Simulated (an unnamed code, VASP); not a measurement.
# SnAs2Se: VASP beside the unnamed code

```xyz
8
Lattice="3.8957 0.0000 0.0000 -1.9478 3.3737 0.0000 0.0000 0.0000 14.0493" Properties=species:S:1:pos:R:3 pbc="T T T"
Sn    0.0000    2.2492   10.5370
Sn    1.9478    1.1246    3.5123
As    0.0000    2.2492    1.6860
As    1.9478    1.1246    8.7107
As    1.9478    1.1246   12.3633
As    0.0000    2.2492    5.3387
Se    0.0000    0.0000    7.0247
Se    0.0000    0.0000    0.0000
```

Change from the starting cell: species swapped into the Cr2GaC type (P6_3/mmc, No. 194).

Alike in both runs: functional PBE; k mesh 6 × 6 × 1; occupations gaussian, width 0.1 eV; no spin polarisation.

The unnamed code relaxed the structure, and its values are those at the end. VASP's run is a single point on that final structure, the one shown.

|  | VASP | unnamed code |
| --- | --- | --- |
| version | VASP 6.6.1 | unnamed code |
| potentials or method | VASP PAW PBE potentials, release 64 (Sn_d, As, Se) | scalar-relativistic, plane waves, PAW |
| plane-wave cutoff (eV) | 520 | 420 |
| valence electrons in the cell | 60 | 120 |

|  | VASP | unnamed code | unnamed code less VASP |
| --- | --- | --- | --- |
| gap on the k mesh at the Fermi level (eV) | none | none | - |
| pressure (GPa) | 0.0 | 0.0 | -0.05 |
| rms of the force components (eV/Å) | 0.007 | 0.007 | -0.0001 |

A gap of «none» marks a metal or a gap that the smearing closes. VASP's potentials hold 60 valence electrons a cell and the unnamed code's 120, so a difference there can come from the potentials and not from the codes.

The k mesh is coarse, so the values compare programs but aren't converged.

Cost of the runs:

|  | VASP | unnamed code |
| --- | --- | --- |
| wall time | not given | 20 s |
| run on | 1 core | 1 thread |
| processor | virtual AMD Turin | AMD EPYC 9R45 (Zen 5) |
| launch command | `mpirun -np 1 vasp_std > vasp.out` | `dft run input.yaml --threads 1 --pin off --max-ram 2560MiB --backend cpu --events-out ev --progress --plain --runs-dir out` |

Each time is that of a single run on a shared host, so it is rough. The unnamed code's time covers its whole relaxation, of 10 steps. The unnamed code was a development build.
